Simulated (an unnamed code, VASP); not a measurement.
# One calculation of C, two programs

```
CELL_PARAMETERS angstrom
0.00000 1.75906 1.74352
1.75906 0.00000 1.74352
1.75906 1.75906 0.00000
ATOMIC_POSITIONS crystal
C 0.00000 0.00000 0.00000
C 0.25000 0.25000 0.25000
```

Change from the starting cell: strained cell.

Alike in both runs: functional PBEsol; k mesh 10 × 10 × 10; occupations gaussian, width 0.02 eV; no spin polarisation.

The unnamed code relaxed the structure, and its values are those at the end. VASP's run is a single point on that final structure, the one shown.

|  | VASP | unnamed code |
| --- | --- | --- |
| version | VASP 6.6.1 | unnamed code |
| potentials or method | VASP PAW PBE potentials, release 64 (C) | scalar-relativistic, plane waves, PAW |
| plane-wave cutoff (eV) | 600 | 600 |
| valence electrons in the cell | 8 | 8 |

|  | VASP | unnamed code | unnamed code less VASP |
| --- | --- | --- | --- |
| gap on the k mesh at the Fermi level (eV) | 3.91 | 3.92 | +0.010 |
| least direct gap on the mesh (eV) | 5.51 | 5.51 | +0.001 |
| pressure (GPa) | 19.5 | 18.9 | -0.61 |

VASP's potentials were made for PBE, not for PBEsol, and the unnamed code warns of the same on its side. With one functional, cell and mesh, what is left measures potentials, basis and numerics. The unnamed code's warnings: stress scf threshold loose.

Cost of the runs:

- unnamed code: 0.64 s of wall time on 4 threads of an Arm Neoverse V1, started by `dft run input.yaml --threads 4 --pin off --max-ram 10240MiB --backend cpu --events-out ev --progress --plain --runs-dir out`.

Each run was timed once on a host shared with other jobs, which can slow it. The unnamed code's time covers its whole relaxation. The unnamed code was a development build.
